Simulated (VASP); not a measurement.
A run of VASP 6.6.1 is set up as follows.

INCAR

```
SYSTEM = Mn
PREC     = Accurate       ! precision mode
ENCUT    = 500            ! plane-wave cutoff, eV
EDIFF    = 1E-7           ! SCF threshold, eV
ISMEAR   = -1             ! smearing method
SIGMA    = 0.1            ! smearing width, eV
LREAL    = .FALSE.        ! projectors in reciprocal space
LASPH    = .TRUE.         ! aspherical terms in the spheres
NELM     = 120            ! most SCF steps
ALGO     = Normal         ! electronic algorithm
ISIF     = 3              ! what is computed and relaxed
LWAVE    = .FALSE.        ! write WAVECAR
LCHARG   = .FALSE.        ! write CHGCAR
GGA      = PE             ! functional
IBRION   = 2              ! ionic algorithm
NSW      = 80             ! ionic steps
EDIFFG   = -0.01          ! ionic threshold
GGA_COMPAT= .FALSE.      
NELMIN   = 4
```

KPOINTS

```
Automatic mesh
0
G
  13 13 13
  0 0 0
```

The input POSCAR:

```
Mn
1.0
    2.3324620846      0.0000000000      0.0000000000
    0.0000000000      2.3324620846      0.0000000000
    0.0000000000      0.0000000000      2.3324620846
Mn
1
Direct
    0.0000000000      0.0000000000      0.0000000000
```

Potentials or basis: VASP PAW PBE potentials, release 64 (Mn_pv).

Command:

```sh
$ cat potpaw_PBE.64/Mn_pv/POTCAR > POTCAR
$ mpirun -np 1 vasp_std > vasp.out
```

Task: What does it give for the space group after relaxing (to 0.1 Å)?

Result: Pm-3m (No. 221).

Task: Predict the relaxed volume.

Result: 11.93 Å³/atom.

Task: What does it give for the relaxed cell?

Result: a = 2.285 Å, b = 2.285 Å, c = 2.285 Å, α = 90.00°, β = 90.00°, γ = 90.00°.

Final structure:
```
CELL_PARAMETERS angstrom
2.28500 0.00000 0.00000
0.00000 2.28500 0.00000
0.00000 0.00000 2.28500
ATOMIC_POSITIONS crystal
Mn 0.00000 0.00000 0.00000
```

Caveat: the run has no spin polarisation. Spin polarisation is off, so any magnetic state and its effect on volume and gap are missing.

Run time: the PBE cell relaxation behind this took 30 s of wall time on one MPI rank of Intel Xeon 8481C. The host was shared with other jobs, which can slow a run.
